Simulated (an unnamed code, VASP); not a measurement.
## One calculation of NaSr2Sn3, two programs

```
CELL_PARAMETERS angstrom
6.81367 0.00000 0.00000
-3.40684 5.90081 0.00000
0.00000 0.00000 3.83031
ATOMIC_POSITIONS crystal
Na 0.00000 0.00000 0.00000
Sr 0.33333 0.66667 0.00000
Sr 0.66667 0.33333 0.00000
Sn 0.50000 0.00000 0.50000
Sn 0.50000 0.50000 0.50000
Sn 0.00000 0.50000 0.50000
```

Change from the starting cell: species swapped into the LaB2Ir3 type (P6/mmm, No. 191).

Alike in both runs: task relaxation of cell and atoms; functional PBE; k mesh 3 × 3 × 4; occupations gaussian, width 0.1 eV; no spin polarisation.

```csv
,VASP,unnamed code
version,VASP 6.6.1,unnamed code
potentials or method,"VASP PAW PBE potentials, release 64 (Na_pv, Sr_sv, Sn_d), cutoff 600 eV","scalar-relativistic, plane waves, PAW"
valence electrons in the cell,69,71
```

The unnamed code gave:

```
gap on the k mesh at the Fermi level, each at its own relaxed structure (eV) : none
relaxed volume (Å³/atom)                                                     : 37.63
relaxed length of the cell vector where the two differ most in proportion (Å)              : 6.921
```

Question: Estimate VASP's values.

Answer: gap on the k mesh at the Fermi level, each at its own relaxed structure (eV): none; relaxed volume (Å³/atom): 37.23; relaxed length of the cell vector where the two differ most in proportion (Å): 6.883.

A gap of «none» marks a metal or a gap that the smearing closes. VASP's potentials hold 69 valence electrons a cell and the unnamed code's 71, so a difference there can come from the potentials and not from the codes.

The k mesh is coarse, so the values compare programs but aren't converged. Noted on VASP's run: the volume moved by over 15 %.

Time and hardware:

- unnamed code: 82 s of wall time on 1 thread of an Arm Neoverse V1, started by `dft run input.yaml --threads 1 --pin off --max-ram 2560MiB --backend cpu --events-out ev --progress --plain --runs-dir out`.

Each run was timed once on a shared host, so it is rough. The unnamed code's time covers its whole relaxation, of 14 steps. The unnamed code was a development build. These times show the scale of the cost.
